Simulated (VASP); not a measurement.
A run of VASP 6.6.1 is set up as follows.

INCAR

```
PREC     = Accurate       # precision mode
ENCUT    = 550            # plane-wave cutoff, eV
EDIFF    = 1E-8           # SCF threshold, eV
ISMEAR   = 0              # smearing method
SIGMA    = 0.01           # smearing width, eV
LREAL    = False          # projectors in reciprocal space
LASPH    = True           # aspherical terms in the spheres
NELM     = 120            # most SCF steps
ALGO     = Normal         # electronic algorithm
ISIF     = 2              # what is computed and relaxed
LWAVE    = False          # write WAVECAR
LCHARG   = False          # write CHGCAR
METAGGA  = R2SCAN         # meta-GGA
LMIXTAU  = True         
IBRION   = 6              # ionic algorithm
NFREE    = 2            
POTIM    = 0.015          # step
NSW      = 1              # ionic steps
GGA_COMPAT= False
```

File KPOINTS:

```
Automatic mesh
0
Gamma
  8 8 8
```

Contents of POSCAR:

```
CaS
1.0
    2.7311659312      2.7311659312      0.0000000000
   -2.7311659312      2.7311659312      0.0000000000
    0.0000000000      2.7311659312      2.7311659312
Ca S
1 1
Direct
    0.0000000000      0.0000000000      0.0000000000
    0.5000000000      0.5000000000      0.0000000000
```

Potentials or basis: VASP PAW PBE potentials, release 64 (Ca_sv, S).

Launch:

```console
$ cat potpaw_PBE.64/Ca_sv/POTCAR potpaw_PBE.64/S/POTCAR > POTCAR
$ mpirun -np 1 vasp_std > vasp.out
```

(1) Estimate the highest phonon frequency at Γ, LO-TO splitting left out.

## Answers

(1) 297 cm⁻¹.

Caveat: the cell stands under pressure or tension, which shifts response properties.

Cost: the r2SCAN phonon run behind this took 10 min of wall time on one MPI rank of Intel Xeon Platinum 8259CL (Skylake/Cascade Lake). The host was shared with other jobs.
